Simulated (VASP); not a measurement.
Crystal: Ru.

```xyz
2
Lattice="2.7058 0.0000 0.0000 -1.3529 2.3433 0.0000 0.0000 0.0000 4.2819" Properties=species:S:1:pos:R:3 pbc="T T T"
Ru    0.0000    1.5622    1.0705
Ru    1.3529    0.7811    3.2114
```

Base run:

| Quantity | Value |
| --- | --- |
| Program | VASP 6.6.1 |
| Functional | RPBE |
| Potentials or basis | VASP PAW PBE potentials, release 64 (Ru_pv) |
| Cutoff | 520 eV |
| k mesh | 12 × 12 × 7, shifted |
| Occupations | methfessel-paxton, width 0.05 eV |
| Spin | no spin polarisation |

Its results: band gap on the k mesh zero (bands 14 and 15 overlap by 3.04 eV); pressure 8.9 GPa.

**Question.** The run is repeated on the same cell with these changes: functional from RPBE to PBEsol. What comes out?

**Answer.** Band gap on the k mesh zero (bands 14 and 15 overlap by 3.06 eV); pressure -6.4 GPa.

PBEsol binds more tightly than RPBE, so the same cell stands under less pressure.

Caveats: the PAW data sets were made with another functional, which shifts forces and pressure a little; the cell stands under pressure (at least some runs); the cell stands under tension (at least some runs).

Wall-clock times with 2 atoms in the input: PBEsol single point, 3.7 min; RPBE single point, 3.7 min. They ran on one MPI rank of Intel Xeon 6975P-C (Granite Rapids). Launch command: `mpirun -np 1 vasp_std > vasp.out`. The times give a sense of scale, and aren't a controlled comparison. The hosts were shared with other jobs.
